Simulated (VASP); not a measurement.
Runs of VASP 6.6.1 on BaZrO3. The structure is that of space group Pm-3m (No. 221), or close to it. The cells are those of the table. 

```csv
level,cell,smearing,gap on the mesh (eV),pressure (GPa)
PBE,"a = 4.205 Å, 5 atoms",fermi-dirac 0.02 eV,3.17,3.4
PBE,"a = 4.206 Å, angles 90.0, 90.0, 91.6°, 5 atoms",fermi-dirac 0.02 eV,3.05,(b)
PBE,"a = 4.205, b = 4.205, c = 4.156 Å, 5 atoms",fermi-dirac 0.02 eV,3.15,5.4
r2SCAN,"a = 4.106 Å, 5 atoms",gaussian 0.01 eV,3.85,15.1
r2SCAN,"a = 4.206 Å, angles 90.0, 90.0, 91.6°, 5 atoms",gaussian 0.01 eV,3.56,1.0
r2SCAN,"a = 4.205, b = 4.205, c = 4.156 Å, 5 atoms",gaussian 0.01 eV,3.67,(d)
PBE,"a = 4.106 Å, 5 atoms",fermi-dirac 0.02 eV,(c),(a)
r2SCAN,"a = 4.205 Å, 5 atoms",gaussian 0.01 eV,3.68,1.0
```

Alike in all rows: task single point; potentials or basis VASP PAW PBE potentials, release 64 (Ba_sv, Zr_sv, O); no spin polarisation; k mesh 6 × 6 × 6; cutoff (eV) 520.

Task: Fill in the values left out.

Result: (a) 17.2; (b) 3.5; (c) 3.32; (d) 3.1.

Caveats: spin-orbit coupling is left out, which moves the levels of the heavy elements; the cell stands under pressure (at least some runs); the PAW data sets were made with another functional, which shifts forces and pressure a little (at least some runs).

A k mesh can miss the band edges, and the runs leave out spin-orbit coupling on Ba, Zr.

Wall times with 5 atoms in the input: PBE single point (3 runs), 18 to 45 s each; r2SCAN single point (4 runs), 62 s to 2.4 min each. They ran on one MPI rank of Intel Xeon Platinum 8488C (Sapphire Rapids). Launch command: `mpirun -np 1 vasp_std > vasp.out`. This isn't a like-for-like benchmark. The hosts were shared with other jobs, which can slow a run.
